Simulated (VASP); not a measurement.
Set up this calculation in VASP 6.6.1, as the native input.

```yaml
Task: single point
Functional: LDA
Potentials_or_basis: VASP PAW LDA potentials, release 64 (Ta_pv, Sb)
Cutoff: 500 eV
k_mesh: 13 × 13 × 13
Occupations: gaussian, width 0.001 eV
Spin: no spin polarisation
Dipole_correction: no
Further_INCAR_settings: ALGO = Normal; EDIFF = 1e-06; NBANDS = 15
```

The structure of TaSb (rocksalt type) lies in POSCAR:

```
TaSb
1.0
    0.0000000000      2.7707539624      2.7707539624
    2.7707539624      0.0000000000      2.7707539624
    2.7707539624      2.7707539624      0.0000000000
Ta Sb
1 1
Direct
    0.0000000000      0.0000000000      0.0000000000
    0.5000000000      0.5000000000      0.5000000000
```

These files were run (other wordings do the same):

INCAR

```
  PREC = Accurate
  ENCUT = 500
  EDIFF = 1E-6
  ISMEAR = 0
  SIGMA = 0.001
  LREAL = False
  LASPH = True
  NELM = 120
  ALGO = Normal
  ISIF = 2
  LWAVE = False
  LCHARG = False
  GGA = CA
  NBANDS = 15
  GGA_COMPAT = False
```

KPOINTS

```
Automatic mesh
0
Gamma
  13 13 13
```

Potentials or basis: VASP PAW LDA potentials, release 64 (Ta_pv, Sb).

Run with:

```sh
$ cat potpaw_LDA.64/Ta_pv/POTCAR potpaw_LDA.64/Sb/POTCAR > POTCAR
$ mpirun -np 1 vasp_std > vasp.out
```

Results of the run:

```yaml
Pressure: 0.6 GPa
Band_gap_on_the_k_mesh: zero (bands 8 and 9 overlap by 1.48 eV)
```

Caveat: spin-orbit coupling is left out, which moves the levels of the heavy elements.

Run time: 69 s on 1 thread of Intel Xeon 8481C, on a shared host, peak memory 0.19 GiB.
